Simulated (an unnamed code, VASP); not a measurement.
**One calculation of Pt, two programs**

```
CELL_PARAMETERS angstrom
0.00000 1.94681 1.94681
1.94681 0.00000 1.94681
1.94681 1.94681 0.00000
ATOMIC_POSITIONS crystal
Pt 0.00000 0.00000 0.00000
```

Alike in both runs: functional LDA; k mesh 26 × 26 × 26; occupations gaussian, width 0.1 eV; no spin polarisation.

The unnamed code relaxed the structure, and its values are those at the end. VASP's run is a single point on that final structure, the one shown.

|  | VASP | unnamed code |
| --- | --- | --- |
| version | VASP 6.6.1 | unnamed code |
| potentials or method | VASP PAW LDA potentials, release 64 (Pt), cutoff 520 eV | scalar-relativistic, plane waves, PAW |
| valence electrons in the cell | 10 | 18 |

```csv
,VASP,unnamed code,unnamed code less VASP
gap on the k mesh at the Fermi level (eV),none,none,-
pressure (GPa),0.8,0.0,-0.78
```

LDA's correlation is that of Perdew and Zunger in VASP and of Perdew and Wang (1992) in the unnamed code. A gap of «none» marks a metal or a gap that the smearing closes. VASP's potentials hold 10 valence electrons a cell and the unnamed code's 18, so a difference there can come from the potentials and not from the codes.

Spin-orbit coupling is off throughout.

Time and hardware:

- unnamed code: 7.8 s of wall time on 4 threads of an Intel Xeon Platinum 8259CL (Skylake/Cascade Lake), started by `dft run input.yaml --threads 4 --pin off --max-ram 10240MiB --backend cpu --events-out ev --progress --plain --runs-dir out`.

Each run was timed once on a host shared with other jobs, which can slow it. The unnamed code's time covers its whole relaxation, of 4 steps. The unnamed code was a development build.
